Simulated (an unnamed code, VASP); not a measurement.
**Two plane-wave programs on Hf3TiN3**

```xyz
7
Lattice="4.4693 0.0000 0.0000 0.0000 4.4693 0.0000 0.0000 0.0000 4.5065" Properties=species:S:1:pos:R:3 pbc="T T T"
Hf    2.2346    2.2346    0.0000
Hf    2.2346    0.0000    2.2532
Hf    0.0000    2.2346    2.2532
Ti    0.0000    0.0000    0.0000
N     2.2346    0.0000    0.0000
N     2.2346    2.2346    2.2532
N     0.0000    2.2346    0.0000
```

Change from the starting cell: built by hand: ordered-vacancy rock salt, tetragonal (P4/mmm, No. 123).

Alike in both runs: functional PBE; k mesh 4 × 4 × 4; occupations gaussian, width 0.2 eV; collinear spin.

The unnamed code relaxed the structure, and its values are those at the end. VASP's run is a single point on that final structure, the one shown.

|  | VASP | unnamed code |
| --- | --- | --- |
| version | VASP 6.6.1 | unnamed code |
| potentials or method | VASP PAW PBE potentials, release 64 (Hf_pv, Ti_sv, N) | scalar-relativistic, plane waves, PAW |
| plane-wave cutoff (eV) | 600 | 420 |
| valence electrons in the cell | 57 | 105 |

VASP gave:

* gap on the k mesh at the Fermi level (eV): none
* pressure (GPa): -1.7
* net moment per atom (μB): 0.00

Task: Estimate the unnamed code's values.

Result: gap on the k mesh at the Fermi level (eV): none; pressure (GPa): -0.2; net moment per atom (μB): 0.00.

A gap of «none» marks a metal or a gap that the smearing closes. VASP's potentials hold 57 valence electrons a cell and the unnamed code's 105, so a difference there can come from the potentials and not from the codes. The unnamed code's warnings: seeded moment not kept.

Neither program's run includes spin-orbit coupling.

How long it took:

|  | unnamed code | VASP |
| --- | --- | --- |
| wall time | 128 s | not given |
| run on | 1 thread | 1 core |
| processor | Arm Neoverse V2 | virtual AMD Turin |
| launch command | `dft run input.yaml --threads 1 --pin off --max-ram 2560MiB --backend cpu --events-out ev --progress --plain --runs-dir out` | `mpirun -np 1 vasp_std > vasp.out` |

Each run was timed once on a shared host, so it is rough. The unnamed code's time covers its whole relaxation, of 5 steps. The unnamed code was a development build.
